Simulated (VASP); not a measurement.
# Ni: single point with r2SCAN

Ni:

```xyz
1
Lattice="2.3356 0.0000 0.0000 0.0000 2.3356 0.0000 0.0000 0.0000 2.3356" Properties=species:S:1:pos:R:3 pbc="T T T"
Ni    0.0000    0.0000    0.0000
```

This isn't the form of Ni at room conditions, which is fcc.

```yaml
Program: VASP 6.6.1
Task: single point
Functional: r2SCAN
Potentials_or_basis: VASP PAW PBE potentials, release 64 (Ni)
Cutoff: 520 eV
k_mesh: 15 × 15 × 15
Occupations: fermi-dirac, width 0.05 eV
Spin: collinear spin, ferromagnetic start
Starting_moments: "[0.884] μB"
```

* Pressure: -5.5 GPa
* Net moment: 0.84 μB per cell
* Site moments: Ni +0.85 μB
* Valence electrons inside the program's atomic spheres: Ni 9.27

Levels at points of the mesh, in eV from the Fermi level:
Spin up:
| k point | band 2 | band 3 | band 4 | band 5 | band 6 | band 7 | band 8 | band 9 |
| --- | --- | --- | --- | --- | --- | --- | --- | --- |
| (0.00, 0.00, 0.00) | -4.10 | -4.10 | -0.94 | -0.94 | -0.94 | 20.02 | 20.02 | 20.02 |
Spin down:
```csv
k point,band 2,band 3,band 4,band 5,band 6,band 7,band 8,band 9
"(0.00, 0.00, 0.00)",-3.11,-3.11,0.37,0.37,0.37,20.23,20.23,20.23
```

Wall time 98 s on 1 thread of AMD EPYC 9R45 96-Core Processor (Zen 5) (shared host), peak memory 0.12 GiB.

Caveat: the cell stands under tension; the PAW data sets were made with another functional, which shifts forces and pressure a little.
